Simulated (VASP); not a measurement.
# ScMn4Be8 (I4/mmm) in VASP: single point with r2SCAN

Aim: the single point of ScMn4Be8 with r2SCAN.

All numbers are computed with VASP 6.6.1; they aren't measurements. Logs are shortened: lines on timing, memory, paths and dates and some standing lists are left out, and cuts for length are marked.

## (1) The cell of the first run

Symmetry: I4/mmm, No. 139, tetragonal system. The conventional cell has a = 7.942 Å, b = 7.942 Å, c = 4.583 Å, α = 90.00°, β = 90.00°, γ = 90.00°. Within 3.5 Å of Sc (site symmetry 4/mmm) lie 12 Be at 2.68 to 2.88 Å and 8 Mn at 3.03 Å. Within 3.1 Å of Mn (site symmetry 2/m) lie 2 Mn at 2.29 Å and 8 Be at 2.31 to 2.40 Å and 2 Sc at 3.03 Å. Within 3.0 Å of Be (site symmetry m2m) lie 4 Mn at 2.31 Å and 6 Be at 2.46 to 2.58 Å and 2 Sc at 2.88 Å. Within 3.2 Å of Be (site symmetry m2m) lie 4 Mn at 2.40 Å and 9 Be at 2.48 to 2.93 Å and 1 Sc at 2.68 Å.

## (2) Single point, r2SCAN

Input file POSCAR:

```
ScMn4Be8
1.0
    0.0000000000      0.0000000000      4.5831050000
    3.9709860000     -3.9709860000      2.2915520000
    3.9709860000      3.9709860000     -2.2915520000
Sc Mn Be
1 4 8
Direct
    0.0000000000      0.0000000000      0.0000000000
    0.5000000000      0.0000000000      0.5000000000
    0.5000000000      0.5000000000      0.0000000000
    0.0000000000      0.0000000000      0.5000000000
    0.0000000000      0.5000000000      0.0000000000
    0.5000000000      0.7810000000      0.7810000000
    0.2810000000      0.2190000000      0.7810000000
    0.5000000000      0.2190000000      0.2190000000
    0.7190000000      0.7810000000      0.2190000000
    0.0000000000      0.3378000000      0.3378000000
    0.3378000000      0.6622000000      0.3378000000
    0.0000000000      0.6622000000      0.6622000000
    0.6622000000      0.3378000000      0.6622000000
```

Input file INCAR.step1:

```
ALGO = Normal
EDIFF = 1E-4
ENCUT = 520
GGA = PE
ISMEAR = -1
LASPH = True
LCHARG = False
LREAL = False
LWAVE = True
NBANDS = 52
NELM = 80
PREC = Accurate
SIGMA = 0.036
```

Input file INCAR.step2:

```
ALGO = Normal
EDIFF = 1E-6
ENCUT = 520
ISIF = 2
ISMEAR = -1
ISTART = 1
LASPH = True
LCHARG = False
LMIXTAU = True
LREAL = False
LWAVE = False
METAGGA = R2SCAN
NBANDS = 52
NELM = 80
PREC = Accurate
SIGMA = 0.036
```

Input file KPOINTS:

```
k-points
0
Gamma
  8 8 8
```

Potentials or basis: VASP PAW PBE potentials, release 64 (Sc_sv, Mn_pv, Be).

Command:

```bash
cat potpaw_PBE.64/Sc_sv/POTCAR potpaw_PBE.64/Mn_pv/POTCAR potpaw_PBE.64/Be/POTCAR > POTCAR
cp INCAR.step1 INCAR
mpirun -np 1 vasp_std > vasp.out
cp INCAR.step2 INCAR
mpirun -np 1 vasp_std > vasp.out
```

OUTCAR:

```text
EDIFF = 1E-6
   ENCUT = 520
   ISIF = 2
   ISMEAR = -1
   ISTART = 1
   LASPH = True
   LREAL = False
   METAGGA = R2SCAN
   NELM = 80
   PREC = Accurate

 ion  position               nearest neighbor table
   1  0.000  0.000  0.000-  10 2.68  12 2.68  11 2.68  13 2.68   7 2.88   9 2.88   8 2.88   6 2.88
                             6 2.88   8 2.88   7 2.88   9 2.88   5 3.03   4 3.03   5 3.03   4 3.03
   2  0.500  0.000  0.500-   4 2.29   4 2.29   8 2.31   6 2.31   9 2.31   7 2.31  13 2.40  11 2.40
                            12 2.40  10 2.40   1 3.03   1 3.03
   3  0.500  0.500  0.000-   5 2.29   5 2.29   8 2.31   6 2.31   9 2.31   7 2.31  13 2.40  11 2.40
                            10 2.40  12 2.40   1 3.03   1 3.03
   4  0.000  0.000  0.500-   2 2.29   2 2.29   9 2.31   7 2.31   6 2.31   8 2.31  10 2.40  12 2.40
                            11 2.40  13 2.40   1 3.03   1 3.03
   5  0.000  0.500  0.000-   3 2.29   3 2.29   9 2.31   7 2.31   8 2.31   6 2.31  10 2.40  12 2.40
                            11 2.40  13 2.40   1 3.03   1 3.03
   6  0.500  0.781  0.781-   2 2.31   3 2.31   5 2.31   4 2.31   1 2.88   1 2.88
   7  0.281  0.219  0.781-   2 2.31   3 2.31   4 2.31   5 2.31   1 2.88   1 2.88
   8  0.500  0.219  0.219-   2 2.31   3 2.31   4 2.31   5 2.31   1 2.88   1 2.88
   9  0.719  0.781  0.219-   2 2.31   3 2.31   4 2.31   5 2.31   1 2.88   1 2.88
  10  0.000  0.338  0.338-   4 2.40   5 2.40   2 2.40   3 2.40   1 2.68
  11  0.338  0.662  0.338-   2 2.40   3 2.40   4 2.40   5 2.40   1 2.68
  12  0.000  0.662  0.662-   4 2.40   5 2.40   3 2.40   2 2.40   1 2.68
  13  0.662  0.338  0.662-   2 2.40   3 2.40   4 2.40   5 2.40   1 2.68

  LATTYP: Found a body centered tetragonal cell.
 ALAT       =     7.9419720000
 C/A-ratio  =     0.5770739308

  Lattice vectors:

 A1 = (   3.9709860000,  -3.9709860000,  -2.2915530000)
 A2 = (  -3.9709860000,   3.9709860000,  -2.2915520000)
 A3 = (   3.9709860000,   3.9709860000,   2.2915530000)

Analysis of symmetry for initial positions (statically):
=====================================================================
 Subroutine PRICEL returns:
 Original cell was already a primitive cell.

 Routine SETGRP: Setting up the symmetry group for a
 body centered tetragonal supercell.

 Subroutine GETGRP returns: Found 16 space group operations
 (whereof 16 operations were pure point group operations)
 out of a pool of 16 trial point group operations.

The static configuration has the point symmetry D_4h.

Analysis of symmetry for dynamics (positions and initial velocities):
=====================================================================
 Subroutine PRICEL returns:
 Original cell was already a primitive cell.

 Routine SETGRP: Setting up the symmetry group for a
 body centered tetragonal supercell.

 Subroutine GETGRP returns: Found 16 space group operations
 (whereof 16 operations were pure point group operations)
 out of a pool of 16 trial point group operations.

The dynamic configuration has the point symmetry D_4h.

 Subroutine INISYM returns: Found 16 space group operations
 (whereof 16 operations are pure point group operations),
 and found     1 'primitive' translations

----------------------------------------------------------------------------------------

                                     Primitive cell

  volume of cell :     144.5395

  direct lattice vectors                    reciprocal lattice vectors
     0.000000000  0.000000000  4.583105000     0.000000000  0.125913285  0.218192688
     3.970986000 -3.970986000  2.291552000     0.125913312 -0.125913312  0.000000000
     3.970986000  3.970986000 -2.291552000     0.125913312  0.125913312  0.000000000

  length of vectors
     4.583105000  6.065366452  6.065366452     0.251917059  0.178068314  0.178068314

  position of ions in fractional coordinates (direct lattice)
     0.000000000  0.000000000  0.000000000
     0.500000000  0.000000000  0.500000000
     0.500000000  0.500000000  0.000000000
     1.000000000  0.000000000  0.500000000
     0.000000000  0.500000000  0.000000000
     0.500000000  0.781000000  0.781000000
     0.281000000  0.219000000  0.781000000
     0.500000000  0.219000000  0.219000000
     0.719000000  0.781000000  0.219000000
     0.000000000  0.337800000  0.337800000
     0.337800000  0.662200000  0.337800000
     0.000000000  0.662200000  0.662200000
     0.662200000  0.337800000  0.662200000

  ion indices of the primitive-cell ions
   primitive index   ion index
                 1           1
                 2           2
                 3           3
                 4           4
                 5           5
                 6           6
                 7           7
                 8           8
                 9           9
                10          10
                11          11
                12          12
                13          13

----------------------------------------------------------------------------------------

 KPOINTS: k-points

Automatic generation of k-mesh.
 Grid dimensions read from file:
 generate k-points for:    8    8    8

 Generating k-lattice:

  Cartesian coordinates                     Fractional coordinates (reciprocal lattice)
     0.000000000  0.015739161  0.027274086     0.125000000  0.000000000 -0.000000000
     0.015739164 -0.015739164  0.000000000     0.000000000  0.125000000  0.000000000
     0.015739164  0.015739164  0.000000000     0.000000000  0.000000000  0.125000000

  Length of vectors
     0.031489632  0.022258539  0.022258539

  Shift w.r.t. Gamma in fractional coordinates (k-lattice)
     0.000000000  0.000000000  0.000000000

 Subroutine IBZKPT returns following result:
 ===========================================

 Found     59 irreducible k-points:

 Following reciprocal coordinates:
            Coordinates               Weight
  0.000000  0.000000  0.000000      1.000000
  0.125000  0.000000 -0.000000      8.000000
  0.250000  0.000000 -0.000000      8.000000
  0.375000  0.000000 -0.000000      8.000000
  0.500000  0.000000 -0.000000      4.000000
  0.000000  0.125000  0.000000      4.000000
[... 16 lines left out ...]
  0.250000  0.125000  0.125000      8.000000
  0.375000  0.125000  0.125000     16.000000
 [... further k-points ...]
   k-points           NKPTS =     59   k-points in BZ     NKDIM =     59   number of bands    NBANDS=     52
   number of dos      NEDOS =    301   number of ions     NIONS =     13
   total plane-waves  NPLWV =  82944
   dimension x,y,z NGX =    36 NGY =   48 NGZ =   48
   dimension x,y,z NGXF=    72 NGYF=   96 NGZF=   96
   ions per type =               1   4   8
   NGX,Y,Z   is equivalent  to a cutoff of  13.06, 13.16, 13.16 a.u.
   NGXF,Y,Z  is equivalent  to a cutoff of  26.12, 26.31, 26.31 a.u.
 SYSTEM =  unknown system
   PREC   = accura    normal or accurate (medium, high low for compatibility)
   ISTART =      1    job   : 0-new  1-cont  2-samecut
   ICHARG =      0    charge: 1-file 2-atom 10-const
   ISPIN  =      1    spin polarized calculation?
   LNONCOLLINEAR =      F non collinear calculations
   LSORBIT =      F    spin-orbit coupling
   LASPH  =      T    aspherical Exc in radial PAW
   ENCUT  =  520.0 eV  38.22 Ry    6.18 a.u.   8.52 11.28 11.28*2*pi/ulx,y,z
   NELM   =     80;   NELMIN=  2; NELMDL=  0     # of ELM steps
   EDIFF  = 0.1E-05   stopping-criterion for ELM
   LREAL  =      F    real-space projection
   EDIFFG = 0.1E-04   stopping-criterion for IOM
   NSW    =      0    number of steps for IOM
   IBRION =     -1    ionic relax: 0-MD 1-quasi-New 2-CG
   NFREE  =      0    steps in history (QN), initial steepest desc. (CG)
   ISIF   =      2    stress and relaxation
   ISYM   =      2    0-nonsym 1-usesym 2-fastsym
   POTIM  = 0.5000    time-step for ionic-motion
   TEBEG  =    0.0;   TEEND  =   0.0 temperature during run
   PSTRESS=    0.0 pullay stress
   NELECT =      79.0000    total number of electrons
   NUPDOWN=      -1.0000    fix difference up-down
   EMIN   =  10.00;   EMAX   =-10.00  energy-range for DOS
   EFERMI =   0.00;   METHOD = LEGACY
   ISMEAR =    -1;   SIGMA  =   0.04  broadening in eV -4-tet -1-fermi 0-gaus
   EFERMI_NEDOS =   21; number of points for ismear=-14 and -15
   IALGO  =     38    algorithm
   IMIX   =      4    mixing-type and parameters
     AMIX     =   0.40;   BMIX     =  1.00
     AMIX_MAG =   1.60;   BMIX_MAG =  1.00
  volume/ion in A,a.u.               =      11.12        75.03
  Fermi-wavevector in a.u.,A,eV,Ry     =   1.338510  2.529418 24.376328  1.791610
  Thomas-Fermi vector in A             =   2.466975
   LORBIT       =      0    0 simple, 1 ext, 2 COOP (PROOUT), +10 PAW based schemes
   METAGGA = R2SCAN    functional components
   LHFCALC =     F    Hartree Fock is set to
   AEXX    =    0.0000 exact exchange contribution
   IVDW    =     0    specifies the selected vdW correction
   LEPSILON=     F    determine dielectric tensor
   LRPA    =     F    only Hartree local field effects (RPA)
 non-spin polarized calculation
  energy-cutoff  :      520.00
  volume of cell :      144.54
 maximum number of plane-waves:      3913
 NGX is ok and might be reduce to    36
   NGX = 17   NGY = 23   NGZ = 23

 number of electron      79.0000053 magnetization

 Free energy of the ion-electron system (eV)
  ---------------------------------------------------
  ext. energy  EPLUGINS =         0.00000000
  ---------------------------------------------------
  free energy    TOTEN  =      -103.11864840 eV

  energy without entropy =     -103.08887488  energy(sigma->0) =     -103.10376164

 E-fermi :   5.9605     XC(G=0): -12.0314

 val. band max:        5.9546503773   @ k =   0.0000   0.3750   0.3750
 cond. band min:       5.9670792908   @ k =   0.0000   0.2500   0.0000
 fundamental gap:      0.0124289136
 Fermi energy:         5.9604584729

 k-point     1 :       0.0000    0.0000    0.0000
  band No.  band energies     occupation
      1     -45.0531      2.00000
      2     -43.9729      2.00000
      3     -43.9729      2.00000
      4     -43.3678      2.00000
      5     -43.3678      2.00000
      6     -43.2784      2.00000
[... 43 lines left out ...]
     50       8.6118      0.00000
     51       9.0521      0.00000

 k-point     2 :       0.1250    0.0000   -0.0000
  band No.  band energies     occupation
      1     -45.0532      2.00000
      2     -43.9421      2.00000
      3     -43.9421      2.00000
      4     -43.3640      2.00000
      5     -43.3639      2.00000
      6     -43.2744      2.00000
[... 43 lines left out ...]
     50       8.8918      0.00000
     51       9.0677      0.00000

 k-point     3 :       0.2500    0.0000   -0.0000
  band No.  band energies     occupation
      1     -45.0533      2.00000
      2     -43.8539      2.00000
      3     -43.8539      2.00000
      4     -43.3531      2.00000
      5     -43.3528      2.00000
      6     -43.2842      2.00000
[... 43 lines left out ...]
     50       9.0710      0.00000
     51       9.2414      0.00000
[... 1027 lines left out ...]
 k-point    23 :       0.2500    0.1250    0.1250
  band No.  band energies     occupation
      1     -45.0534      2.00000
      2     -43.8539      2.00000
      3     -43.8539      2.00000
      4     -43.3529      2.00000
      5     -43.3529      2.00000
      6     -43.2841      2.00000
[... 43 lines left out ...]
     50       8.9648      0.00000
     51       9.0562      0.00000

 k-point    24 :       0.3750    0.1250    0.1250
  band No.  band energies     occupation
      1     -45.0535      2.00000
      2     -43.7212      2.00000
      3     -43.7212      2.00000
      4     -43.4076      2.00000
      5     -43.4076      2.00000
      6     -43.3366      2.00000
[... 43 lines left out ...]
     50       8.9887      0.00000
     51       9.3332      0.00000

 [... further k-points ...]

 [bands above 51 left out]

------------------------ aborting loop because EDIFF is reached ----------------------------------------

  FORCE on cell =-STRESS in cart. coord.  units (eV):
  Direction    XX          YY          ZZ          XY          YZ          ZX
  --------------------------------------------------------------------------------------
  -------------------------------------------------------------------------------------
  Total       -7.1301326     -7.1301326    -10.8557748      0.0000000     -0.0000009      0.0000000
  in kB      -79.0354038    -79.0354038   -120.3330415      0.0000000     -0.0000100      0.0000000
  external PRESSURE =     -92.8012831 kB  Pullay stress =       0.0000000 kB

 VOLUME and BASIS-vectors are now :
 -----------------------------------------------------------------------------
  energy-cutoff  :      520.00
  volume of cell :      144.54
      direct lattice vectors                 reciprocal lattice vectors
     0.000000000  0.000000000  4.583105000     0.000000000  0.125913285  0.218192688
     3.970986000 -3.970986000  2.291552000     0.125913312 -0.125913312  0.000000000
     3.970986000  3.970986000 -2.291552000     0.125913312  0.125913312  0.000000000

 POSITION                                       TOTAL-FORCE (eV/Angst)
 -----------------------------------------------------------------------------------
      0.00000      0.00000      0.00000        -0.000000      0.000000      0.000000
      1.98549      1.98549      1.14578         0.000000      0.000000      0.000000
      1.98549     -1.98549      3.43733        -0.000000     -0.000000      0.000000
      1.98549      1.98549     -1.14578         0.000000      0.000000      0.000000
      1.98549     -1.98549      1.14578         0.000000      0.000000      0.000000
      6.20268      0.00000      2.29155        -0.599543      0.000000      0.000000
      3.97099      2.23169      0.00000         0.000000     -0.599543     -0.000000
      1.73929      0.00000      2.29155         0.599543      0.000000      0.000000
      3.97099     -2.23169      4.58310         0.000000      0.599543      0.000000
      2.68280      0.00000      0.00000        -0.187035      0.000000      0.000000
      3.97099     -1.28819      2.29155         0.000000     -0.187035     -0.000000
      5.25917      0.00000      0.00000         0.187035      0.000000      0.000000
      3.97099      1.28819      2.29155         0.000000      0.187035      0.000000
 -----------------------------------------------------------------------------------
    total drift:                                0.000000      0.000000     -0.000000

  FREE ENERGIE OF THE ION-ELECTRON SYSTEM (eV)
  ---------------------------------------------------
  free  energy   TOTEN  =      -103.1186484048 eV

  energy  without entropy=     -103.0888748755  energy(sigma->0) =     -103.10376164
```

Run time: 44 min. Hardware: 1 thread of Intel Xeon 8259CL, shared host; peak memory 0.55 GiB.

What came out:

```
Free energy            : -103.1186 eV
Pressure               : -9.3 GPa
Largest force          : 0.600 eV/Å
Band gap on the k mesh : zero (an odd number of electrons rules out a gap without spin polarisation)
```

Forces in eV/Å, atoms in the order of the input:
```
Sc   0.000  0.000  0.000
Mn   0.000  0.000  0.000
Mn   0.000  0.000  0.000
Mn   0.000  0.000  0.000
Mn   0.000  0.000  0.000
Be  -0.600  0.000  0.000
Be   0.000 -0.600  0.000
Be   0.600  0.000  0.000
Be   0.000  0.600  0.000
Be  -0.187  0.000  0.000
Be   0.000 -0.187  0.000
Be   0.187  0.000  0.000
Be   0.000  0.187  0.000
```

Stress tensor (GPa, compression positive):
```
 -7.90   0.00   0.00
  0.00  -7.90   0.00
  0.00   0.00 -12.03
```

Caveat: the cell stands under tension; the PAW data sets were made with another functional, which shifts forces and pressure a little; the run has no spin polarisation.
